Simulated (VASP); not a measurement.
# PbO2 (I4_1/amd) in VASP: relaxation of cell and atoms with LDA

Aim: the relaxation of cell and atoms of PbO2 with LDA.

Program: VASP 6.6.1. These are calculated values, not measurements. Logs are shortened: lines on timing, memory, paths and dates and some standing lists are left out, and cuts for length are marked.

## Step 1: The cell of the first run

It takes space group I4_1/amd (No. 141, tetragonal). The conventional cell has a = 4.176 Å, b = 4.176 Å, c = 10.763 Å, α = 90.00°, β = 90.00°, γ = 90.00°. Within 2.9 Å of Pb (site symmetry -4m2) lie 6 O at 2.15 to 2.16 Å. O (site symmetry 2mm) has 3 Pb at 2.15 to 2.16 Å and 2 O at 2.65 Å within 2.9 Å.

## Step 2: Relaxation of cell and atoms, LDA

Contents of INCAR:

```
PREC = Accurate ; ENCUT = 600
EDIFF = 1E-6 ; ISMEAR = 0
SIGMA = 0.1 ; LREAL = False
LASPH = True ; NELM = 80
ALGO = Fast ; ISIF = 3
LWAVE = False ; LCHARG = False
IBRION = 2 ; NSW = 80
EDIFFG = -0.01
```

Contents of KPOINTS:

```
regular mesh
0
Gamma
  12 12 12
```

Contents of POSCAR:

```
PbO2
1.0
   -2.0880482341      2.0880482341      5.3815668229
    2.0880482341     -2.0880482341      5.3815668229
    2.0880482341      2.0880482341     -5.3815668229
Pb O
2 4
Direct
    0.0000000000      0.0000000000      0.0000000000
    0.7500000000      0.2500000000      0.5000000000
    0.7990858313      0.7990858313      0.0000000000
    0.2009141687      0.2009141687      0.0000000000
    0.9509141687      0.4509141687      0.5000000000
    0.5490858313      0.0490858313      0.5000000000
```

Potentials or basis: VASP PAW LDA potentials, release 64 (Pb_d, O).

On the command line:

```bash
$ cat potpaw_LDA.64/Pb_d/POTCAR potpaw_LDA.64/O/POTCAR > POTCAR
$ mpirun -np 1 vasp_std > vasp.out
```

OUTCAR:

```text
PREC = Accurate
   ENCUT = 600
   EDIFF = 1E-6
   ISMEAR = 0
   LREAL = False
   LASPH = True
   NELM = 80
   ISIF = 3
   IBRION = 2
   NSW = 80
   EDIFFG = -0.01

 ion  position               nearest neighbor table
   1  0.000  0.000  0.000-   6 2.15   5 2.15   6 2.15   5 2.15   4 2.16   3 2.16   2 3.41   2 3.41
                             2 3.41   2 3.41
   2  0.750  0.250  0.500-   3 2.15   4 2.15   3 2.15   4 2.15   5 2.16   6 2.16   1 3.41   1 3.41
                             1 3.41   1 3.41
   3  0.799  0.799  0.000-   2 2.15   2 2.15   1 2.16
   4  0.201  0.201  0.000-   2 2.15   2 2.15   1 2.16
   5  0.951  0.451  0.500-   1 2.15   1 2.15   2 2.16
   6  0.549  0.049  0.500-   1 2.15   1 2.15   2 2.16

  LATTYP: Found a body centered tetragonal cell.
 ALAT       =     4.1760964682
 C/A-ratio  =     2.5773192089

  Lattice vectors:

 A1 = (  -2.0880482341,   2.0880482341,   5.3815668229)
 A2 = (   2.0880482341,  -2.0880482341,   5.3815668229)
 A3 = (   2.0880482341,   2.0880482341,  -5.3815668229)

Analysis of symmetry for initial positions (statically):
=====================================================================
 Subroutine PRICEL returns:
 Original cell was already a primitive cell.

 Routine SETGRP: Setting up the symmetry group for a
 body centered tetragonal supercell.

 Subroutine GETGRP returns: Found 16 space group operations
 (whereof  8 operations were pure point group operations)
 out of a pool of 16 trial point group operations.

The static configuration has the point symmetry D_2d.
 The point group associated with its full space group is D_4h.

Analysis of symmetry for dynamics (positions and initial velocities):
=====================================================================
 Subroutine PRICEL returns:
 Original cell was already a primitive cell.

 Routine SETGRP: Setting up the symmetry group for a
 body centered tetragonal supercell.

 Subroutine GETGRP returns: Found 16 space group operations
 (whereof  8 operations were pure point group operations)
 out of a pool of 16 trial point group operations.

The dynamic configuration has the point symmetry D_2d.
 The point group associated with its full space group is D_4h.

 Subroutine INISYM returns: Found 16 space group operations
 (whereof  8 operations are pure point group operations),
 and found     1 'primitive' translations

[... 108 lines left out ...]
   ISIF   =      3    stress and relaxation
   ISYM   =      2    0-nonsym 1-usesym 2-fastsym
   POTIM  = 0.5000    time-step for ionic-motion
   TEBEG  =    0.0;   TEEND  =   0.0 temperature during run
   PSTRESS=    0.0 pullay stress
   NELECT =      52.0000    total number of electrons
   NUPDOWN=      -1.0000    fix difference up-down
   EMIN   =  10.00;   EMAX   =-10.00  energy-range for DOS
   EFERMI =   0.00;   METHOD = LEGACY
   ISMEAR =     0;   SIGMA  =   0.10  broadening in eV -4-tet -1-fermi 0-gaus
   EFERMI_NEDOS =   21; number of points for ismear=-14 and -15
   IALGO  =     68    algorithm
   IMIX   =      4    mixing-type and parameters
     AMIX     =   0.40;   BMIX     =  1.00
     AMIX_MAG =   1.60;   BMIX_MAG =  1.00
  volume/ion in A,a.u.               =      15.64       105.56
  Fermi-wavevector in a.u.,A,eV,Ry     =   1.344599  2.540923 24.598594  1.807946
  Thomas-Fermi vector in A             =   2.472579
   LORBIT       =      0    0 simple, 1 ext, 2 COOP (PROOUT), +10 PAW based schemes
   GGA     = CA    functional components
   LHFCALC =     F    Hartree Fock is set to
   AEXX    =    0.0000 exact exchange contribution
   IVDW    =     0    specifies the selected vdW correction
   LEPSILON=     F    determine dielectric tensor
   LRPA    =     F    only Hartree local field effects (RPA)
 conjugate gradient relaxation of ions
 non-spin polarized calculation
 RMM-DIIS sequential band-by-band and
 Gauss-broadening in eV      SIGMA  =   0.10
  energy-cutoff  :      600.00
  volume of cell :       93.85
 maximum number of plane-waves:      3161
 NGX is ok and might be reduce to    50
   NGX = 25   NGY = 25   NGZ = 25

--------------------------------------- Ionic step        1  -------------------------------------------

 number of electron      52.0000001 magnetization

 Free energy of the ion-electron system (eV)
  ---------------------------------------------------
  ext. energy  EPLUGINS =         0.00000000
  ---------------------------------------------------
  free energy    TOTEN  =       -36.17643884 eV

  energy without entropy =      -36.17554597  energy(sigma->0) =      -36.17599240

------------------------ aborting loop because EDIFF is reached ----------------------------------------

  FORCE on cell =-STRESS in cart. coord.  units (eV):
  Direction    XX          YY          ZZ          XY          YZ          ZX
  --------------------------------------------------------------------------------------
  -------------------------------------------------------------------------------------
  Total        0.2406822      0.2406822      0.3707986      0.0000000     -0.0000000      0.0000000
  in kB        4.1087030      4.1087030      6.3299302      0.0000000     -0.0000000      0.0000000
  external PRESSURE =       4.8491121 kB  Pullay stress =       0.0000000 kB
[... 67 lines left out ...]
--------------------------------------- Ionic step        3  -------------------------------------------

 number of electron      52.0000002 magnetization

 Free energy of the ion-electron system (eV)
  ---------------------------------------------------
  ext. energy  EPLUGINS =         0.00000000
  ---------------------------------------------------
  free energy    TOTEN  =       -36.17700632 eV

  energy without entropy =      -36.17595143  energy(sigma->0) =      -36.17647888

 E-fermi :   2.6767     XC(G=0): -10.3981

 val. band max:        2.6765943458   @ k =  -0.0833  -0.0833   0.0833
 cond. band min:       2.7371446319   @ k =   0.0833   0.0000  -0.0000
 fundamental gap:      0.0605502861
 Fermi energy:         2.6766779229

 k-point     1 :       0.0000    0.0000    0.0000
  band No.  band energies     occupation
      1     -15.2901      2.00000
      2     -15.0374      2.00000
      3     -14.9669      2.00000
      4     -14.6081      2.00000
      5     -12.4968      2.00000
      6     -12.4352      2.00000
[... 805 lines left out ...]
     30      10.4314      0.00000
     31      11.5408      0.00000

 [... further k-points ...]

------------------------ aborting loop because EDIFF is reached ----------------------------------------

  FORCE on cell =-STRESS in cart. coord.  units (eV):
  Direction    XX          YY          ZZ          XY          YZ          ZX
  --------------------------------------------------------------------------------------
  -------------------------------------------------------------------------------------
  Total       -0.0058381     -0.0058381     -0.0299401      0.0000000     -0.0000000      0.0000000
  in kB       -0.0993224     -0.0993224     -0.5093679      0.0000000     -0.0000000      0.0000000
  external PRESSURE =      -0.2360043 kB  Pullay stress =       0.0000000 kB
[... 21 lines left out ...]
  FREE ENERGIE OF THE ION-ELECTRON SYSTEM (eV)
  ---------------------------------------------------
  free  energy   TOTEN  =       -36.1770063239 eV

  energy  without entropy=      -36.1759514286  energy(sigma->0) =      -36.17647888

 reached required accuracy - stopping structural energy minimisation
```

OSZICAR:

```text
N       E                     dE             d eps       ncg     rms          rms(c)
DAV:   1     0.718638636457E+03    0.71864E+03   -0.28472E+04 10106   0.219E+03
DAV:   2     0.630833453583E+02   -0.65556E+03   -0.63134E+03 11018   0.573E+02
DAV:   3    -0.374215412968E+02   -0.10050E+03   -0.98175E+02 13064   0.241E+02
[... 28 lines left out ...]
RMM:   3    -0.361769799509E+02    0.55656E-03   -0.45420E-03 11921   0.689E-01    0.336E-02
RMM:   4    -0.361769993694E+02   -0.19418E-04   -0.94692E-04 12267   0.265E-01    0.206E-02
RMM:   5    -0.361770066335E+02   -0.72642E-05   -0.16121E-04 11499   0.130E-01    0.155E-02
RMM:   6    -0.361770079713E+02   -0.13377E-05   -0.52784E-05 12496   0.649E-02    0.114E-02
RMM:   7    -0.361770058358E+02    0.21354E-05   -0.20725E-05 12252   0.460E-02    0.319E-03
RMM:   8    -0.361770063239E+02   -0.48804E-06   -0.82502E-06  8478   0.219E-02
   3 F= -.36177006E+02 E0= -.36176479E+02  d E =-.567484E-03
```

It took 88 min on 1 thread of Oxide Virtual Turin-like, shared host; peak memory 0.58 GiB.

What came out:

```yaml
Free_energy: -36.1770 eV
Relaxed_volume: 15.70 Å³/atom
Relaxed_cell: a = 6.147 Å, b = 6.147 Å, c = 6.147 Å, α = 140.24°, β = 140.24°, γ = 57.48°
Space_group_after_relaxing_to_0.1_Å: I4_1/amd (No. 141)
Energy_gained_by_relaxing: 0.1 meV/atom
Ionic_steps: 3
Pressure_after_relaxing: 0.0 GPa
Largest_force_after_relaxing: 0.009 eV/Å
Band_gap_on_the_k_mesh: zero (bands 26 and 27 overlap by 0.10 eV)
```

Forces on the atoms (eV/Å):
```
Pb   0.000  0.000  0.000
Pb   0.000  0.000  0.000
O    0.000  0.000 -0.009
O    0.000  0.000  0.009
O    0.000  0.000  0.009
O    0.000  0.000 -0.009
```

The path:
| step | energy change (eV) | largest force (eV/Å) | pressure (GPa) | volume (Å³) |
| --- | --- | --- | --- | --- |
| 1 | 0.0000 | 0.0423 | 0.48 | 93.85 |
| 2 | 0.0001 | 0.0242 | -0.59 | 94.50 |
| 3 | -0.0006 | 0.0086 | -0.02 | 94.17 |

Final structure:
```yaml
crystal:
  lattice:
    - [-2.09006, 2.09006, 5.38957]
    - [2.09006, -2.09006, 5.38957]
    - [2.09006, 2.09006, -5.38957]
  atoms:
    - { symbol: Pb, position: [0.00000, 0.00000, 0.00000] }
    - { symbol: Pb, position: [0.75000, 0.25000, 0.50000] }
    - { symbol: O, position: [0.79899, 0.79899, 0.00000] }
    - { symbol: O, position: [0.20101, 0.20101, 0.00000] }
    - { symbol: O, position: [0.95101, 0.45101, 0.50000] }
    - { symbol: O, position: [0.54899, 0.04899, 0.50000] }
```

Levels at points of the mesh, in eV from the Fermi level:
```tsv
k point	band 22	band 23	band 24	band 25	band 26	band 27	band 28	band 29	band 30	band 31
(0.00, 0.00, 0.00)	-1.17	-0.70	-0.70	-0.47	-0.47	-0.24	3.41	8.02	8.63	9.08
(0.50, 0.00, 0.00)	-0.98	-0.65	-0.63	-0.51	-0.27	2.83	3.93	6.98	7.62	9.10
(0.50, 0.50, 0.00)	-0.75	-0.64	-0.64	-0.17	-0.17	4.79	4.79	6.90	6.90	7.66
(0.50, 0.50, 0.50)	-2.45	-0.89	-0.89	-0.40	-0.40	2.21	2.21	6.83	6.83	11.00
```

Caveat: semilocal functionals underestimate gaps, and a narrow one can read as zero; spin-orbit coupling is left out, which moves the levels of the heavy elements.

The gap in the log of VASP goes by the Fermi energy; the results here count the filled bands.